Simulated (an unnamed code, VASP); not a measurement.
B23N24 in VASP and in the unnamed code

```xyz
47
Lattice="3.7474 -2.1635 -6.6357 3.7474 -2.1635 6.6357 -7.4947 -4.3271 0.0000" Properties=species:S:1:pos:R:3 pbc="T T T"
B    -3.7371   -5.0551    1.6605
B    -1.2342   -5.0741    1.6606
B    -1.2450   -5.0495   -4.9756
B    -2.4819   -2.8951    1.6604
B     1.2666   -5.0740    1.6599
B     3.7697   -5.0550    1.6601
B     0.0163   -2.9024    1.6601
B     2.5144   -2.8952    1.6605
B     2.5285   -2.8888   -4.9760
B     1.2515   -0.7256    1.6599
B     5.0251   -2.8862    1.6605
B    -2.5124   -5.7633   -1.6662
B    -2.5124   -5.7633    4.9869
B    -3.7610   -3.6016   -1.6668
B    -0.0137   -5.7652   -1.6481
B     2.4850   -5.7648   -1.6557
B    -1.2623   -3.6013   -1.6590
B     1.2367   -3.6008   -1.6573
B     1.2368   -3.6007    4.9781
B    -0.0123   -1.4362   -1.6559
B     3.7350   -3.5998   -1.6591
B     6.2334   -3.5992   -1.6481
B     2.4860   -1.4357   -1.6668
N    -3.7608   -5.0425   -1.6586
N    -0.0135   -7.2060   -1.6561
N    -1.2624   -5.0426    4.9788
N    -1.2625   -5.0426   -1.6582
N     1.2364   -5.0430   -1.6541
N    -2.5110   -2.8794   -1.6607
N    -0.0126   -2.8795   -1.6574
N     3.7348   -5.0430   -1.6576
N     2.4856   -2.8793    4.9814
N     2.4856   -2.8793   -1.6606
N     4.9832   -2.8790   -1.6581
N     1.2359   -0.7154   -1.6570
N    -2.4331   -5.8080   -4.9755
N    -2.4934   -5.7732    1.6608
N     0.0162   -5.7244    1.6599
N    -3.7313   -3.6134    1.6604
N    -1.2351   -3.6181    1.6605
N     2.5260   -5.7731    1.6597
N     1.2680   -3.6173   -4.9755
N     1.2676   -3.6180    1.6603
N     3.7638   -3.6136    1.6606
N     0.0162   -1.4662    1.6596
N     2.5120   -1.4539    1.6603
N     6.2131   -3.6442    1.6596
```

Alike in both runs: task single point; functional PBE; k mesh 2 × 2 × 2; occupations gaussian, width 0.05 eV; collinear spin.

```csv
,VASP,unnamed code
version,VASP 6.6.1,unnamed code
potentials or method,"VASP PAW PBE potentials, release 64 (B, N)","scalar-relativistic, plane waves, PAW"
plane-wave cutoff (eV),520,420
valence electrons in the cell,189,189
```

The unnamed code gave:

| Item | Value |
| --- | --- |
| gap on the k mesh at the Fermi level (eV) | none |
| net moment per atom (μB) | 0.06 |
| size of the moment on the site where the two differ most (μB) | 0.41 |

Question: What did VASP give for the same quantities?

Answer: gap on the k mesh at the Fermi level (eV): none; net moment per atom (μB): 0.06; size of the moment on the site where the two differ most (μB): 0.56.

Site moments also hang on the region over which each program counts them. A gap of «none» marks a metal or a gap that the smearing closes.

The k mesh is coarse, so the values compare programs but aren't converged.

Time and hardware:

|  | VASP | unnamed code |
| --- | --- | --- |
| wall time | not given | 172 s |
| run on | 1 MPI rank | 4 threads |
| processor | AMD EPYC 7R13 (Zen 3) | Arm Neoverse V1 |
| GPUs | 1 NVIDIA H100 GPU | none |
| launch command | `mpirun -np 1 vasp_std > vasp.out` | `dft run input.yaml --threads 4 --pin off --max-ram 10240MiB --backend cpu --events-out ev --progress --plain --runs-dir out` |

Each time is that of a single run on a host shared with other jobs, which can slow it. A time includes anything else that the run computed. The unnamed code was a development build. These times show the scale of the cost.
